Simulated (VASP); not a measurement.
A run of VASP 6.6.1:

The input INCAR:

```
ALGO = Fast
EDIFF = 1E-6
EDIFFG = -0.02
ENCUT = 600
GGA = PE
IBRION = 2
ISIF = 3
ISMEAR = 0
LASPH = T
LCHARG = F
LREAL = F
LWAVE = F
NELM = 100
NSW = 70
PREC = Accurate
SIGMA = 0.02
```

The input KPOINTS:

```
k-points
0
Gamma
  6 6 6
```

The input POSCAR:

```
H3BrO
1.0
    3.4864190000     -2.4762090000      0.0000000000
    3.4864190000      2.4762090000      0.0000000000
   -1.7143410000      0.0000000000      4.0845760000
H Br O
3 1 1
Direct
    0.3144720000      0.3144720000      0.3524410000
    0.6426750000      0.3079420000      0.6800360000
    0.3079420000      0.6426750000      0.6800360000
    0.0160870000      0.0160870000      0.9886600000
    0.4602420000      0.4602420000      0.5362860000
```

Potentials or basis: VASP PAW PBE potentials, release 64 (H, Br, O).

The run is started by

```console
$ cat potpaw_PBE.64/H/POTCAR potpaw_PBE.64/Br/POTCAR potpaw_PBE.64/O/POTCAR > POTCAR
$ mpirun -np 1 vasp_std > vasp.out
```

Hardware: 1 thread of AMD EPYC 9R45 96-Core Processor (Zen 5) (shared host).

How long does it take, and how much memory?

It took 12 min on 1 thread of AMD EPYC 9R45 96-Core Processor (Zen 5), with other jobs on the host, peak memory 0.25 GiB. Counts: scf iterations 253, k points 68, ion steps 41.
